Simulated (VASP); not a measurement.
# Bi2Se3 (P4mm) in VASP: relaxation of cell and atoms with PBE

Aim: the relaxation of cell and atoms of Bi2Se3 with PBE.

All numbers are computed with VASP 6.6.1; they aren't measurements. Logs are shortened: lines on timing, memory, paths and dates and some standing lists are left out, and cuts for length are marked.

**1. The cell of the first run**

Symmetry: P4mm, No. 99, tetragonal system. Conventional cell: a = 3.951 Å, b = 3.951 Å, c = 9.245 Å, α = 90.00°, β = 90.00°, γ = 90.00°. Within 4.0 Å of Bi (site symmetry 4mm) lie 4 Se at 3.00 Å and 8 Bi at 3.44 to 3.95 Å. Within 4.1 Å of Bi (site symmetry 4mm) lie 5 Se at 3.09 to 3.33 Å and 8 Bi at 3.44 to 3.95 Å. Se (site symmetry 4mm) has 5 Bi at 3.00 to 3.09 Å and 8 Se at 3.95 to 4.00 Å within 4.0 Å. Within 3.7 Å of Se (site symmetry 2mm) lie 4 Se at 2.79 Å and 2 Bi at 3.33 Å.

The cell was generated, and may not be a known phase.

**2. Relaxation of cell and atoms, PBE**

INCAR

```
ALGO = Normal
EDIFF = 1E-7
EDIFFG = -0.01
ENCUT = 500
GGA = PE
GGA_COMPAT = F
IBRION = 2
ISIF = 3
ISMEAR = 0
LASPH = T
LCHARG = F
LREAL = F
LWAVE = F
NELM = 120
NELMIN = 4
NSW = 100
PREC = Accurate
SIGMA = 0.1
```

KPOINTS

```
k-points
0
Gamma
  10 10 4
```

POSCAR

```
Bi2Se3
1.0
    3.9514749247      0.0000000000      0.0000000000
    0.0000000000      3.9514749247      0.0000000000
    0.0000000000      0.0000000000      9.2454100952
Bi Se
2 3
Direct
    0.5000000000      0.5000000000      0.5397504773
    0.0000000000      0.0000000000      0.7561959514
    0.0000000000      0.0000000000      0.4214902724
    0.5000000000      0.0000000000      0.0457827644
    0.0000000000      0.5000000000      0.0457827644
```

Potentials or basis: VASP PAW PBE potentials, release 64 (Bi_d, Se).

Run with:

```bash
> cat potpaw_PBE.64/Bi_d/POTCAR potpaw_PBE.64/Se/POTCAR > POTCAR
> mpirun -np 1 vasp_std > vasp.out
```

OUTCAR:

```text
EDIFF = 1E-7
   EDIFFG = -0.01
   ENCUT = 500
   GGA = PE
   IBRION = 2
   ISIF = 3
   ISMEAR = 0
   LASPH = T
   LREAL = F
   NELM = 120
   NELMIN = 4
   NSW = 100
   PREC = Accurate

 ion  position               nearest neighbor table
   1  0.500  0.500  0.540-   3 3.00   3 3.00   3 3.00   3 3.00   2 3.44   2 3.44   2 3.44   2 3.44

   2  0.000  0.000  0.756-   3 3.09   4 3.33   5 3.33   5 3.33   4 3.33   1 3.44   1 3.44   1 3.44
                             1 3.44
   3  0.000  0.000  0.421-   1 3.00   1 3.00   1 3.00   1 3.00   2 3.09
   4  0.500  0.000  0.046-   2 3.33   2 3.33
   5  0.000  0.500  0.046-   2 3.33   2 3.33

  LATTYP: Found a simple tetragonal cell.
 ALAT       =     3.9514749247
 C/A-ratio  =     2.3397364962

  Lattice vectors:

 A1 = (   3.9514749247,   0.0000000000,   0.0000000000)
 A2 = (   0.0000000000,   3.9514749247,   0.0000000000)
 A3 = (   0.0000000000,   0.0000000000,   9.2454100952)

Analysis of symmetry for initial positions (statically):
=====================================================================
 Subroutine PRICEL returns:
 Original cell was already a primitive cell.

 Routine SETGRP: Setting up the symmetry group for a
 simple tetragonal supercell.

 Subroutine GETGRP returns: Found  8 space group operations
 (whereof  8 operations were pure point group operations)
 out of a pool of 16 trial point group operations.

The static configuration has the point symmetry C_4v.

Analysis of symmetry for dynamics (positions and initial velocities):
=====================================================================
 Subroutine PRICEL returns:
 Original cell was already a primitive cell.

 Routine SETGRP: Setting up the symmetry group for a
 simple tetragonal supercell.

 Subroutine GETGRP returns: Found  8 space group operations
 (whereof  8 operations were pure point group operations)
 out of a pool of 16 trial point group operations.

The dynamic configuration has the point symmetry C_4v.

 Subroutine INISYM returns: Found  8 space group operations
 (whereof  8 operations are pure point group operations),
 and found     1 'primitive' translations

----------------------------------------------------------------------------------------

                                     Primitive cell

  volume of cell :     144.3593

  direct lattice vectors                    reciprocal lattice vectors
     3.951474925  0.000000000  0.000000000     0.253070061  0.000000000  0.000000000
     0.000000000  3.951474925  0.000000000     0.000000000  0.253070061  0.000000000
     0.000000000  0.000000000  9.245410095     0.000000000  0.000000000  0.108161779

  length of vectors
     3.951474925  3.951474925  9.245410095     0.253070061  0.253070061  0.108161779

  position of ions in fractional coordinates (direct lattice)
     0.500000000  0.500000000  0.539750477
     0.000000000  0.000000000  0.756195951
     0.000000000  0.000000000  0.421490272
     0.500000000  0.000000000  0.045782764
     0.000000000  0.500000000  0.045782764

  ion indices of the primitive-cell ions
   primitive index   ion index
                 1           1
                 2           2
                 3           3
                 4           4
                 5           5

----------------------------------------------------------------------------------------

 KPOINTS: k-points

Automatic generation of k-mesh.
 Grid dimensions read from file:
 generate k-points for:   10   10    4

 Generating k-lattice:

  Cartesian coordinates                     Fractional coordinates (reciprocal lattice)
     0.025307006  0.000000000  0.000000000     0.100000000  0.000000000  0.000000000
     0.000000000  0.025307006  0.000000000     0.000000000  0.100000000  0.000000000
     0.000000000  0.000000000  0.027040445     0.000000000  0.000000000  0.250000000

  Length of vectors
     0.025307006  0.025307006  0.027040445

  Shift w.r.t. Gamma in fractional coordinates (k-lattice)
     0.000000000  0.000000000  0.000000000

 Subroutine IBZKPT returns following result:
 ===========================================

 Found     63 irreducible k-points:

 Following reciprocal coordinates:
            Coordinates               Weight
  0.000000  0.000000  0.000000      1.000000
  0.100000  0.000000  0.000000      4.000000
  0.200000  0.000000  0.000000      4.000000
  0.300000  0.000000  0.000000      4.000000
  0.400000  0.000000  0.000000      4.000000
  0.500000  0.000000  0.000000      2.000000
[... 16 lines left out ...]
  0.100000  0.000000  0.250000      8.000000
  0.200000  0.000000  0.250000      8.000000
 [... further k-points ...]
   k-points           NKPTS =     63   k-points in BZ     NKDIM =     63   number of bands    NBANDS=     28
   number of dos      NEDOS =    301   number of ions     NIONS =      5
   total plane-waves  NPLWV =  63000
   dimension x,y,z NGX =    30 NGY =   30 NGZ =   70
   dimension x,y,z NGXF=    60 NGYF=   60 NGZF=  140
   ions per type =               2   3
   NGX,Y,Z   is equivalent  to a cutoff of  12.62, 12.62, 12.59 a.u.
   NGXF,Y,Z  is equivalent  to a cutoff of  25.24, 25.24, 25.17 a.u.
 SYSTEM =  unknown system
   PREC   = accura    normal or accurate (medium, high low for compatibility)
   ISTART =      0    job   : 0-new  1-cont  2-samecut
   ICHARG =      2    charge: 1-file 2-atom 10-const
   ISPIN  =      1    spin polarized calculation?
   LNONCOLLINEAR =      F non collinear calculations
   LSORBIT =      F    spin-orbit coupling
   LASPH  =      T    aspherical Exc in radial PAW
   ENCUT  =  500.0 eV  36.75 Ry    6.06 a.u.   7.20  7.20 16.86*2*pi/ulx,y,z
   NELM   =    120;   NELMIN=  4; NELMDL= -5     # of ELM steps
   EDIFF  = 0.1E-06   stopping-criterion for ELM
   LREAL  =      F    real-space projection
   EDIFFG = -.1E-01   stopping-criterion for IOM
   NSW    =    100    number of steps for IOM
   IBRION =      2    ionic relax: 0-MD 1-quasi-New 2-CG
   NFREE  =      1    steps in history (QN), initial steepest desc. (CG)
   ISIF   =      3    stress and relaxation
   ISYM   =      2    0-nonsym 1-usesym 2-fastsym
   POTIM  = 0.5000    time-step for ionic-motion
   TEBEG  =    0.0;   TEEND  =   0.0 temperature during run
   PSTRESS=    0.0 pullay stress
   NELECT =      48.0000    total number of electrons
   NUPDOWN=      -1.0000    fix difference up-down
   EMIN   =  10.00;   EMAX   =-10.00  energy-range for DOS
   EFERMI =   0.00;   METHOD = LEGACY
   ISMEAR =     0;   SIGMA  =   0.10  broadening in eV -4-tet -1-fermi 0-gaus
   EFERMI_NEDOS =   21; number of points for ismear=-14 and -15
   IALGO  =     38    algorithm
   IMIX   =      4    mixing-type and parameters
     AMIX     =   0.40;   BMIX     =  1.00
     AMIX_MAG =   1.60;   BMIX_MAG =  1.00
  volume/ion in A,a.u.               =      28.87       194.84
  Fermi-wavevector in a.u.,A,eV,Ry     =   1.134158  2.143249 17.501380  1.286315
  Thomas-Fermi vector in A             =   2.270862
   LORBIT       =      0    0 simple, 1 ext, 2 COOP (PROOUT), +10 PAW based schemes
   GGA     = PE    functional components
   LHFCALC =     F    Hartree Fock is set to
   AEXX    =    0.0000 exact exchange contribution
   IVDW    =     0    specifies the selected vdW correction
   LEPSILON=     F    determine dielectric tensor
   LRPA    =     F    only Hartree local field effects (RPA)
 conjugate gradient relaxation of ions
 non-spin polarized calculation
 Gauss-broadening in eV      SIGMA  =   0.10
  energy-cutoff  :      500.00
  volume of cell :      144.36
 maximum number of plane-waves:      3692
 NGX is ok and might be reduce to    30

--------------------------------------- Ionic step        1  -------------------------------------------

 number of electron      48.0000001 magnetization

 Free energy of the ion-electron system (eV)
  ---------------------------------------------------
  ext. energy  EPLUGINS =         0.00000000
  ---------------------------------------------------
  free energy    TOTEN  =       -17.97108211 eV

  energy without entropy =      -17.96121494  energy(sigma->0) =      -17.96614852

------------------------ aborting loop because EDIFF is reached ----------------------------------------

  FORCE on cell =-STRESS in cart. coord.  units (eV):
  Direction    XX          YY          ZZ          XY          YZ          ZX
  --------------------------------------------------------------------------------------
  -------------------------------------------------------------------------------------
  Total        0.3383881      0.3383881     -0.6333027      0.0000000      0.0000000     -0.0000000
  in kB        3.7556150      3.7556150     -7.0287373      0.0000000      0.0000000     -0.0000000
  external PRESSURE =       0.1608309 kB  Pullay stress =       0.0000000 kB
[... 98 lines left out ...]
  FREE ENERGIE OF THE ION-ELECTRON SYSTEM (eV)
  ---------------------------------------------------
  free  energy   TOTEN  =       -17.9896282621 eV

  energy  without entropy=      -17.9789512048  energy(sigma->0) =      -17.98428973

 E-fermi :   5.2481     XC(G=0):  -9.5203

 val. band max:        5.2428217411   @ k =   0.3000   0.2000   0.5000
 cond. band min:       5.2522013180   @ k =   0.5000   0.4000   0.2500
 fundamental gap:      0.0093795769
 Fermi energy:         5.2481451853

 k-point     1 :       0.0000    0.0000    0.0000
  band No.  band energies     occupation
      1     -18.2478      2.00000
      2     -18.2164      2.00000
      3     -18.1747      2.00000
      4     -18.1667      2.00000
      5     -18.1667      2.00000
      6     -18.0994      2.00000
[... 733 lines left out ...]
     27       6.6303      0.00000
     28       7.3842      0.00000

 [... further k-points ...]

[... ionic steps 4 to 20 ...]

--------------------------------------- Ionic step       21  -------------------------------------------

 number of electron      48.0000013 magnetization

------------------------ aborting loop because EDIFF is reached ----------------------------------------

  FORCE on cell =-STRESS in cart. coord.  units (eV):
  Direction    XX          YY          ZZ          XY          YZ          ZX
  --------------------------------------------------------------------------------------
  -------------------------------------------------------------------------------------
  Total       -0.0832224     -0.0832224     -0.0666390      0.0000000      0.0000000      0.0000000
  in kB       -0.9105222     -0.9105222     -0.7290867      0.0000000      0.0000000      0.0000000
  external PRESSURE =      -0.8500437 kB  Pullay stress =       0.0000000 kB
[... 63 lines left out ...]
  energy  without entropy=      -18.0038951887  energy(sigma->0) =      -18.00680308

--------------------------------------- Ionic step       23  -------------------------------------------

 number of electron      48.0000013 magnetization

 Free energy of the ion-electron system (eV)
  ---------------------------------------------------
  ext. energy  EPLUGINS =         0.00000000
  ---------------------------------------------------
  free energy    TOTEN  =       -18.00976415 eV

  energy without entropy =      -18.00395924  energy(sigma->0) =      -18.00686169

 E-fermi :   5.0184     XC(G=0):  -9.3643

 val. band max:        5.0034268352   @ k =   0.3000   0.0000   0.2500
 cond. band min:       5.0198725530   @ k =   0.5000   0.4000   0.5000
 fundamental gap:      0.0164457178
 Fermi energy:         5.0184046771

 k-point     1 :       0.0000    0.0000    0.0000
  band No.  band energies     occupation
      1     -18.4849      2.00000
      2     -18.4550      2.00000
      3     -18.4527      2.00000
      4     -18.4338      2.00000
      5     -18.4338      2.00000
      6     -18.3878      2.00000
[... 733 lines left out ...]
     27       6.3396      0.00000
     28       7.0390      0.00000

 [... further k-points ...]

------------------------ aborting loop because EDIFF is reached ----------------------------------------

  FORCE on cell =-STRESS in cart. coord.  units (eV):
  Direction    XX          YY          ZZ          XY          YZ          ZX
  --------------------------------------------------------------------------------------
  -------------------------------------------------------------------------------------
  Total       -0.0248296     -0.0248296     -0.0059782      0.0000000      0.0000000      0.0000000
  in kB       -0.2714890     -0.2714890     -0.0653661      0.0000000      0.0000000      0.0000000
  external PRESSURE =      -0.2027814 kB  Pullay stress =       0.0000000 kB
[... 20 lines left out ...]
  FREE ENERGIE OF THE ION-ELECTRON SYSTEM (eV)
  ---------------------------------------------------
  free  energy   TOTEN  =       -18.0097641450 eV

  energy  without entropy=      -18.0039592427  energy(sigma->0) =      -18.00686169

 reached required accuracy - stopping structural energy minimisation
```

Run time: 23 min. Hardware: 1 thread of Intel Xeon 6975P-C (Granite Rapids), shared host; peak memory 0.39 GiB.

Results:

| Quantity | Value |
| --- | --- |
| Free energy | -18.0098 eV |
| Relaxed volume | 29.31 Å³/atom |
| Relaxed cell | a = 4.003 Å, b = 4.003 Å, c = 9.147 Å, α = 90.00°, β = 90.00°, γ = 90.00° |
| Space group after relaxing (to 0.1 Å) | P4mm (No. 99) |
| Energy gained by relaxing | 7.7 meV/atom |
| Ionic steps | 23 |
| Pressure after relaxing | 0.0 GPa |
| Largest force after relaxing | 0.006 eV/Å |
| Band gap on the k mesh | zero (bands 24 and 25 overlap by 1.47 eV) |

Forces in eV/Å, atoms in the order of the input:
```
Bi   0.000  0.000  0.001
Bi   0.000  0.000 -0.006
Se   0.000  0.000  0.005
Se   0.000  0.000  0.000
Se   0.000  0.000  0.000
```

Step by step:
| step | energy change (eV) | largest force (eV/Å) | pressure (GPa) | volume (Å³) |
| --- | --- | --- | --- | --- |
| 1 | 0.0000 | 0.2621 | 0.02 | 144.36 |
| 2 | -0.0091 | 0.2478 | -0.12 | 144.42 |
| 3 | -0.0185 | 0.2686 | -0.39 | 144.53 |
| 4 | -0.0246 | 0.2307 | -0.02 | 143.59 |
| 5 | -0.0273 | 0.1725 | 0.43 | 142.55 |
| 6 | -0.0333 | 0.0931 | 0.24 | 143.19 |
| 7 | -0.0366 | 0.0724 | 0.02 | 144.14 |
| 8 | -0.0366 | 0.0774 | 0.00 | 144.20 |
| 9 | -0.0370 | 0.0591 | 0.02 | 144.26 |
| 10 | -0.0374 | 0.0257 | 0.06 | 144.37 |
| 11 | -0.0374 | 0.0228 | 0.07 | 144.42 |
| 12 | -0.0375 | 0.0247 | -0.08 | 144.90 |
| 13 | -0.0375 | 0.0234 | -0.04 | 144.78 |
| 14 | -0.0377 | 0.0199 | -0.01 | 144.82 |
| 15 | -0.0378 | 0.0148 | 0.02 | 144.88 |
| 16 | -0.0380 | 0.0118 | 0.02 | 145.03 |
| 17 | -0.0383 | 0.0125 | 0.02 | 145.35 |
| 18 | -0.0383 | 0.0390 | 0.02 | 145.98 |
| 19 | -0.0384 | 0.0273 | 0.02 | 145.70 |
| 20 | -0.0385 | 0.0257 | -0.03 | 146.08 |
| 21 | -0.0386 | 0.0242 | -0.09 | 146.44 |
| 22 | -0.0386 | 0.0160 | -0.06 | 146.48 |
| 23 | -0.0387 | 0.0056 | -0.02 | 146.53 |

Final structure:
```xyz
5
Lattice="4.0025 0.0000 0.0000 0.0000 4.0025 0.0000 0.0000 0.0000 9.1467" Properties=species:S:1:pos:R:3 pbc="T T T"
Bi    2.0013    2.0013    4.9058
Bi    0.0000    0.0000    7.0689
Se    0.0000    0.0000    3.9085
Se    2.0013    0.0000    0.3315
Se    4.0025    2.0013    0.3315
```

Caveat: spin-orbit coupling is left out, which moves the levels of the heavy elements; this functional lacks dispersion, which binds layers or chains, so the pressure and a relaxed spacing across them are unreliable.
